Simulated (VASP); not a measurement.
# BeAl14N16 (a cell with a defect) in VASP: further runs, part 2 of 2

VASP 6.6.1. The steps go on from the part before.

**3. Single point, PBE**

Contents of INCAR:

```
SYSTEM = BeAl14N16
PREC = Accurate
ENCUT = 520
EDIFF = 1E-6
ISMEAR = -1
SIGMA = 0.01
LREAL = Auto
LASPH = .True.
NELM = 120
ALGO = Normal
ISIF = 2
LWAVE = .False.
LCHARG = .False.
GGA = PE
NBANDS = 83
NELECT = 128.0
GGA_COMPAT = .False.
```

Contents of KPOINTS:

```
Automatic mesh
0
Gamma
  1 1 1
  0.25 0.25 0.25
```

Contents of POSCAR:

```
BeAl14N16
1.0
    6.2595139100      0.0000000600      0.0000000000
   -3.1297570100      5.4208980300      0.0000000000
    0.0000000000      0.0000000000     10.0348065900
Be N Al
1 16 14
Direct
    0.2505118146      0.2555167017      0.3339629887
    0.3333963361      0.1637782107      0.4541732777
    0.1655872967      0.3350806416      0.1973836747
    0.3343885415      0.1649044079      0.9387991603
    0.1674822976      0.3318653072      0.7121307158
    0.3408082967      0.6783457204      0.4353396312
    0.1537966513      0.8174868751      0.1861811668
    0.3338384332      0.6692463057      0.9431248042
    0.1683539879      0.8276866610      0.6909990679
    0.8183604905      0.1574019556      0.4357950461
    0.6823132194      0.3458939734      0.1865835662
    0.8299463924      0.1655227501      0.9430201684
    0.6715650724      0.3312026808      0.6910282662
    0.8317576226      0.6666196136      0.4415176277
    0.6675672901      0.8331221017      0.1882627217
    0.8312387552      0.6680926168      0.9365402228
    0.6677861918      0.8310907040      0.6916443220
    0.3309160809      0.1682625231      0.7418936213
    0.1697277579      0.3296688076      1.0073021248
    0.3293983616      0.6812048409      0.2530088624
    0.1747659070      0.8340793286      0.4931177254
    0.3299909376      0.6580398599      0.7490266935
    0.1679393161      0.8354634167      1.0070407346
    0.8203087414      0.1712810213      0.2536945757
    0.6635877163      0.3239505614      0.4932421921
    0.8411458202      0.1693981227      0.7487720797
    0.6638852203      0.3314074440      1.0073382989
    0.8353313716      0.6650287332      0.2491498942
    0.6633062016      0.8356480670      0.4941275106
    0.8342207720      0.6651591544      0.7472469880
    0.6665426625      0.8331813170      1.0021746717
```

Potentials or basis: VASP PAW PBE potentials, release 64 (Be, N, Al).

On the command line:

```console
> cat potpaw_PBE.64/Be/POTCAR potpaw_PBE.64/N/POTCAR potpaw_PBE.64/Al/POTCAR > POTCAR
> mpirun -np 1 vasp_std > vasp.out
```

OUTCAR:

```text
SYSTEM = BeAl14N16
   PREC = Accurate
   ENCUT = 520
   EDIFF = 1E-6
   ISMEAR = -1
   LREAL = Auto
   LASPH = .True.
   NELM = 120
   ISIF = 2
   GGA = PE
   NELECT = 128.0

 ion  position               nearest neighbor table
   1  0.251  0.256  0.334-   2 1.53   3 1.64  20 2.59  24 2.60
   2  0.333  0.164  0.454-   1 1.53  21 1.83  25 1.83
   3  0.166  0.335  0.197-   1 1.64  19 1.91  24 1.96  20 1.96
   4  0.334  0.165  0.939-  23 1.91  19 1.91  27 1.91  18 1.98
   5  0.167  0.332  0.712-  18 1.80  22 1.81  26 1.81
   6  0.341  0.678  0.435-  20 1.83  21 1.84  29 1.85
   7  0.154  0.817  0.186-  23 1.80  20 1.82  28 1.84
   8  0.334  0.669  0.943-  31 1.90  23 1.91  22 1.95  19 1.95
   9  0.168  0.828  0.691-  22 1.89  30 1.90  18 1.92  21 1.99
  10  0.818  0.157  0.436-  24 1.83  25 1.84  29 1.84
  11  0.682  0.346  0.187-  27 1.80  24 1.83  28 1.84
  12  0.830  0.166  0.943-  31 1.90  27 1.91  26 1.95  19 1.95
  13  0.672  0.331  0.691-  26 1.89  30 1.90  18 1.92  25 1.99
  14  0.832  0.667  0.442-  29 1.90  25 1.93  21 1.93  28 1.93
  15  0.668  0.833  0.188-  31 1.87  28 1.92  20 1.95  24 1.95
  16  0.831  0.668  0.937-  30 1.90  31 1.91  23 1.96  27 1.96
  17  0.668  0.831  0.692-  30 1.89  22 1.92  26 1.92  29 1.98
  18  0.331  0.168  0.742-   5 1.80   9 1.92  13 1.92   4 1.98  22 3.07  26 3.07  25 3.08  21 3.09
                            30 3.13  30 3.13  19 3.19  26 3.19  22 3.19  23 3.21  27 3.22
  19  0.170  0.330  0.007-   3 1.91   4 1.91   8 1.95  12 1.95  27 3.09  23 3.09  24 3.12  20 3.12
                            31 3.13  31 3.13  22 3.14  26 3.15  23 3.17  27 3.17  18 3.19
  20  0.329  0.681  0.253-   7 1.82   6 1.83  15 1.95   3 1.96   1 2.59  21 2.93  23 3.00  29 3.02
                            28 3.04  24 3.07  31 3.11  19 3.12  24 3.19  28 3.22
  21  0.175  0.834  0.493-   2 1.83   6 1.84  14 1.93   9 1.99  20 2.93  29 3.05  28 3.06  25 3.06
                            18 3.09  22 3.13  30 3.15  25 3.20  29 3.21
  22  0.330  0.658  0.749-   5 1.81   9 1.89  17 1.92   8 1.95  26 3.06  18 3.07  30 3.13  31 3.13
                            29 3.13  30 3.13  21 3.13  19 3.14  23 3.18  18 3.19  26 3.20
  23  0.168  0.835  0.007-   7 1.80   8 1.91   4 1.91  16 1.96  20 3.00  28 3.03  19 3.09  27 3.10
                            31 3.13  31 3.13  27 3.16  19 3.17  30 3.17  22 3.18  18 3.21
  24  0.820  0.171  0.254-  11 1.83  10 1.83  15 1.95   3 1.96   1 2.60  25 2.93  27 3.01  29 3.02
                            28 3.05  20 3.07  19 3.12  31 3.12  20 3.19  28 3.22
  25  0.664  0.324  0.493-   2 1.83  10 1.84  14 1.93  13 1.99  24 2.93  29 3.06  21 3.06  28 3.07
                            18 3.08  26 3.13  30 3.15  21 3.20  29 3.20
  26  0.841  0.169  0.749-   5 1.81  13 1.89  17 1.92  12 1.95  22 3.06  18 3.07  30 3.13  31 3.13
                            29 3.13  25 3.13  30 3.13  19 3.15  27 3.18  18 3.19  22 3.20
  27  0.664  0.331  0.007-  11 1.80  12 1.91   4 1.91  16 1.96  24 3.01  28 3.03  19 3.09  23 3.10
                            31 3.13  31 3.13  23 3.16  19 3.17  30 3.18  26 3.18  18 3.22
  28  0.835  0.665  0.249-   7 1.84  11 1.84  15 1.92  14 1.93  23 3.03  27 3.03  20 3.04  24 3.05
                            21 3.06  25 3.07  31 3.08  29 3.08  24 3.22  20 3.22
  29  0.663  0.836  0.494-  10 1.84   6 1.85  14 1.90  17 1.98  24 3.02  20 3.02  21 3.05  25 3.06
                            28 3.08  26 3.13  22 3.13  30 3.14  25 3.20  21 3.21
  30  0.834  0.665  0.747-  17 1.89  13 1.90   9 1.90  16 1.90  26 3.13  22 3.13  18 3.13  18 3.13
                            22 3.13  26 3.13  31 3.14  29 3.14  21 3.15  25 3.15  23 3.17  27 3.18
  31  0.667  0.833  0.002-  15 1.87  12 1.90   8 1.90  16 1.91  28 3.08  20 3.11  24 3.12  27 3.13
                            22 3.13  23 3.13  26 3.13  19 3.13  19 3.13  23 3.13  27 3.13  30 3.14

  LATTYP: Found a hexagonal cell.
 ALAT       =     6.2595139100
 C/A-ratio  =     1.6031287308

  Lattice vectors:

 A1 = (   6.2595139100,   0.0000000600,   0.0000000000)
 A2 = (  -3.1297570100,   5.4208980300,   0.0000000000)
 A3 = (   0.0000000000,   0.0000000000,  10.0348065900)

Analysis of symmetry for initial positions (statically):
=====================================================================
 Subroutine PRICEL returns:
 Original cell was already a primitive cell.

 Routine SETGRP: Setting up the symmetry group for a
 hexagonal supercell.
[... 153 lines left out ...]
   LNONCOLLINEAR =      F non collinear calculations
   LSORBIT =      F    spin-orbit coupling
   LASPH  =      T    aspherical Exc in radial PAW
   ENCUT  =  520.0 eV  38.22 Ry    6.18 a.u.  11.64 11.64 18.66*2*pi/ulx,y,z
   NELM   =    120;   NELMIN=  2; NELMDL= -5     # of ELM steps
   EDIFF  = 0.1E-05   stopping-criterion for ELM
   LREAL  =      T    real-space projection
   EDIFFG = 0.1E-04   stopping-criterion for IOM
   NSW    =      0    number of steps for IOM
   IBRION =     -1    ionic relax: 0-MD 1-quasi-New 2-CG
   NFREE  =      0    steps in history (QN), initial steepest desc. (CG)
   ISIF   =      2    stress and relaxation
   ISYM   =      2    0-nonsym 1-usesym 2-fastsym
   POTIM  = 0.5000    time-step for ionic-motion
   TEBEG  =    0.0;   TEEND  =   0.0 temperature during run
   PSTRESS=    0.0 pullay stress
   NELECT =     128.0000    total number of electrons
   NUPDOWN=      -1.0000    fix difference up-down
   EMIN   =  10.00;   EMAX   =-10.00  energy-range for DOS
   EFERMI =   0.00;   METHOD = LEGACY
   ISMEAR =    -1;   SIGMA  =   0.01  broadening in eV -4-tet -1-fermi 0-gaus
   EFERMI_NEDOS =   21; number of points for ismear=-14 and -15
   IALGO  =     38    algorithm
   IMIX   =      4    mixing-type and parameters
     AMIX     =   0.40;   BMIX     =  1.00
     AMIX_MAG =   1.60;   BMIX_MAG =  1.00
  volume/ion in A,a.u.               =      10.98        74.12
  Fermi-wavevector in a.u.,A,eV,Ry     =   1.181511  2.232733 18.993310  1.395969
  Thomas-Fermi vector in A             =   2.317783
   LORBIT       =      0    0 simple, 1 ext, 2 COOP (PROOUT), +10 PAW based schemes
   GGA     = PE    functional components
   LHFCALC =     F    Hartree Fock is set to
   AEXX    =    0.0000 exact exchange contribution
   IVDW    =     0    specifies the selected vdW correction
   LEPSILON=     F    determine dielectric tensor
   LRPA    =     F    only Hartree local field effects (RPA)
 non-spin polarized calculation
  energy-cutoff  :      520.00
  volume of cell :      340.50
 maximum number of plane-waves:      9148
 NGX is ok and might be reduce to    48
   NGX = 23   NGY = 23   NGZ = 37

 number of electron     127.9999998 magnetization

 Free energy of the ion-electron system (eV)
  ---------------------------------------------------
  ext. energy  EPLUGINS =         0.00000000
  ---------------------------------------------------
  free energy    TOTEN  =      -200.15811805 eV

  energy without entropy =     -200.15811805  energy(sigma->0) =     -200.15811805

 E-fermi :   6.7499     XC(G=0): -10.7241

 val. band max:        6.4735078560   @ k =  -0.2500  -0.2500   0.2500
 cond. band min:      10.3174212643   @ k =  -0.2500   0.5000   0.2500
 fundamental gap:      3.8439134083
 Fermi energy:         6.7498548009

 k-point     1 :       0.2500    0.2500    0.2500
  band No.  band energies     occupation
      1      -9.6771      2.00000
      2      -9.0724      2.00000
      3      -9.0318      2.00000
      4      -8.9564      2.00000
      5      -8.4709      2.00000
      6      -8.3725      2.00000
[... 463 lines left out ...]
     75      12.3530      0.00000
     76      12.4240      0.00000
 [bands above 76 left out]

------------------------ aborting loop because EDIFF is reached ----------------------------------------

  FORCE on cell =-STRESS in cart. coord.  units (eV):
  Direction    XX          YY          ZZ          XY          YZ          ZX
  --------------------------------------------------------------------------------------
  -------------------------------------------------------------------------------------
  Total       37.6320048     37.2989920     40.0620341     -0.3500665     -0.4882484      0.6138619
  in kB      177.0708541    175.5039204    188.5049343     -1.6471768     -2.2973681      2.8884203
  external PRESSURE =     180.3599029 kB  Pullay stress =       0.0000000 kB

 VOLUME and BASIS-vectors are now :
 -----------------------------------------------------------------------------
  energy-cutoff  :      520.00
  volume of cell :      340.50
      direct lattice vectors                 reciprocal lattice vectors
     6.259513910  0.000000060  0.000000000     0.159756813  0.092235641  0.000000000
    -3.129757010  5.420898030  0.000000000    -0.000000002  0.184471279  0.000000000
     0.000000000  0.000000000 10.034806590     0.000000000  0.000000000  0.099653141

 POSITION                                       TOTAL-FORCE (eV/Angst)
 -----------------------------------------------------------------------------------
      0.76838      1.38513      3.35125         0.006048     -0.057446     -0.009395
      1.57431      0.88782      4.55754         0.198213     -0.052505      0.027743
     -0.01222      1.81644      1.98071        -0.154948      0.102343      0.003160
      1.57700      0.89393      9.42067         0.213935     -0.113801      0.085746
      0.00970      1.79901      7.14609        -0.240359      0.130482      0.017274
      0.01024      3.67724      4.36855         0.145662     -0.068018      0.006791
[... 23 lines left out ...]
      3.14003      3.60576      7.49848         0.160923     -0.094566      0.008043
      1.56458      4.51659      0.02182        -0.099377      0.051987      0.041376
 -----------------------------------------------------------------------------------
    total drift:                                0.005677     -0.011554      0.012508

  FREE ENERGIE OF THE ION-ELECTRON SYSTEM (eV)
  ---------------------------------------------------
  free  energy   TOTEN  =      -200.1581180535 eV

  energy  without entropy=     -200.1581180535  energy(sigma->0) =     -200.15811805
```

Run time: 8.9 min. Hardware: 1 thread of Intel Xeon 8481C, shared host; peak memory 0.47 GiB.

Results:

| Property | Result |
| --- | --- |
| Free energy | -200.1581 eV |
| Largest force | 0.274 eV/Å |

Forces in eV/Å, atoms in the order of the input:
```
Be   0.006 -0.057 -0.009
N    0.198 -0.053  0.028
N   -0.155  0.102  0.003
N    0.214 -0.114  0.086
N   -0.240  0.130  0.017
N    0.146 -0.068  0.007
N   -0.124  0.148  0.029
N    0.177 -0.081 -0.061
N   -0.200  0.085  0.044
N    0.157 -0.050  0.009
N   -0.173  0.040  0.033
N    0.168 -0.090 -0.056
N   -0.190  0.112  0.042
N    0.179 -0.087 -0.075
N   -0.149  0.083 -0.104
N    0.148 -0.087 -0.001
N   -0.183  0.126 -0.098
Al   0.154 -0.083  0.005
Al  -0.096  0.051  0.040
Al   0.121 -0.127  0.046
Al  -0.120  0.104 -0.013
Al   0.108 -0.092 -0.010
Al  -0.123  0.063 -0.039
Al   0.133 -0.047  0.014
Al  -0.158  0.028 -0.009
Al   0.137 -0.056 -0.009
Al  -0.116  0.069 -0.047
Al   0.054 -0.051  0.052
Al  -0.135  0.045  0.028
Al   0.161 -0.095  0.008
Al  -0.099  0.052  0.041
```

Caveat: the k points lie up to 0.58 Å⁻¹ apart; the cell carries a net charge on a neutralising background, which shifts energy and pressure; the cell is charged against a uniform background, so pressure and absolute levels hang on convention.
